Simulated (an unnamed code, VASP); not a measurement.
# One calculation of MgS, two programs

POSCAR

```
MgS
1.0
    0.0000000000      2.8172588091      2.8172588091
    2.8172588091      0.0000000000      2.8172588091
    2.8172588091      2.8172588091      0.0000000000
Mg S
1 1
Direct
    0.0000000000      0.0000000000      0.0000000000
    0.2500000000      0.2500000000      0.2500000000
```

File INCAR.step1:

```
  PREC = Accurate
  ENCUT = 660
  ISMEAR = 0
  SIGMA = 0.05
  LREAL = False
  LASPH = True
  NELM = 120
  NBANDS = 11
  GGA = PE
  ALGO = Normal
  EDIFF = 1E-5
  LWAVE = True
  LCHARG = False
  GGA_COMPAT = False
```

File INCAR.step2:

```
  PREC = Accurate
  ENCUT = 660
  EDIFF = 1E-6
  ISMEAR = 0
  SIGMA = 0.05
  LREAL = False
  LASPH = True
  NELM = 120
  ALGO = Normal
  ISIF = 2
  LWAVE = False
  LCHARG = False
  METAGGA = R2SCAN
  LMIXTAU = True
  IVDW = 12
  VDW_S6 = 1.0
  VDW_S8 = 0.78981345
  VDW_A1 = 0.49484001
  VDW_A2 = 5.73083694
  NBANDS = 11
  ISTART = 1
  GGA_COMPAT = False
```

File KPOINTS:

```
regular mesh
0
Gamma
  6 6 6
```

Input for the unnamed code:

```yaml
crystal:
  lattice:
    - [0.0, 2.8172588091, 2.8172588091]
    - [2.8172588091, 0.0, 2.8172588091]
    - [2.8172588091, 2.8172588091, 0.0]
  atoms:
    - { symbol: Mg, position: [0.0, 0.0, 0.0] }
    - { symbol: S, position: [0.25, 0.25, 0.25] }
basis:
  ecutwfc: 500
kpoints:
  mp_grid: { grid: [6, 6, 6] }
hamiltonian:
  xc: r2scan
  dispersion: d3bj
scf:
  occupations: { method: gaussian, width: 0.05 }
output:
  forces: true
  stress: true
  eigenvalues: true
```

Alike in both runs: task single point; functional r2SCAN; dispersion D3(BJ); k mesh 6 × 6 × 6; occupations gaussian, width 0.05 eV; no spin polarisation.

|  | VASP | unnamed code |
| --- | --- | --- |
| version | VASP 6.6.1 | unnamed code |
| potentials or method | VASP PAW PBE potentials, release 64 (Mg, S) | scalar-relativistic, plane waves, PAW |
| plane-wave cutoff (eV) | 660 | 500 |
| valence electrons in the cell | 8 | 16 |

The unnamed code gave:

| Property | Result |
| --- | --- |
| gap on the k mesh at the Fermi level (eV) | 4.22 |
| least direct gap on the mesh (eV) | 4.22 |
| pressure (GPa) | 0.0 |

Which values does VASP return?

gap on the k mesh at the Fermi level (eV): 4.21; least direct gap on the mesh (eV): 4.21; pressure (GPa): -0.3.

VASP's potentials were made for PBE, not for r2SCAN. VASP's potentials hold 8 valence electrons a cell and the unnamed code's 16, so a difference there can come from the potentials and not from the codes. The unnamed code's warnings: dispersion damping borrowed.

Time and hardware:

|  | unnamed code | VASP |
| --- | --- | --- |
| wall time | 6.3 s | not given |
| run on | 1 thread | 1 core |
| processor | Intel Xeon at 2.5 GHz (Skylake/Cascade Lake) | Intel Xeon 8259CL |
| launch command | `dft run input.yaml --threads 1 --pin off --max-ram 2560MiB --backend cpu --events-out ev --progress --plain --runs-dir out` | `mpirun -np 1 vasp_std > vasp.out` |

Each run was timed once on a host shared with other jobs, which can slow it. A run may also have computed things that aren't shown. The unnamed code was a development build.
